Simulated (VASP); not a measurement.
TiHPt3, 5 atoms in the cell. The structure is cubic, space group Pm-3m (No. 221). Conventional cell: a = 4.026 Å, b = 4.026 Å, c = 4.026 Å, α = 90.00°, β = 90.00°, γ = 90.00°. Within 3.8 Å of Ti (site symmetry m-3m) lie 12 Pt at 2.85 Å and 8 H at 3.49 Å. Pt (site symmetry 4/mmm) has 2 H at 2.01 Å within 2.7 Å. H (site symmetry m-3m) has 6 Pt at 2.01 Å within 2.7 Å. 

* Program: VASP 6.6.1
* Task: relaxation of cell and atoms
* Functional: PBE
* Potentials or basis: VASP PAW PBE potentials, release 64 (Ti_sv, Pt, H)
* Cutoff: 600 eV
* k mesh: 8 × 8 × 8
* Occupations: gaussian, width 0.1 eV
* Spin: no spin polarisation
* Dipole correction: no
* Further INCAR settings: ALGO = Normal; EDIFF = 1e-06; IBRION = 2; EDIFFG = -0.025; NSW = 90; ISIF = 3

Potentials or basis: VASP PAW PBE potentials, release 64 (Ti_sv, Pt, H).

Run with:

```console
$ cat potpaw_PBE.64/Ti_sv/POTCAR potpaw_PBE.64/Pt/POTCAR potpaw_PBE.64/H/POTCAR > POTCAR
$ mpirun -np 1 vasp_std > vasp.out
```

Hardware: 1 thread of Intel(R) Xeon(R) Platinum 8259CL CPU @ 2.50GHz (Skylake/Cascade Lake), with other jobs on the host.

Q: Estimate the wall time of this run.

A: Wall time 2 min on 1 thread of Intel(R) Xeon(R) Platinum 8259CL CPU @ 2.50GHz (Skylake/Cascade Lake) (shared host), peak memory 0.23 GiB. Counts: scf iterations 30, k points 35, ion steps 3.
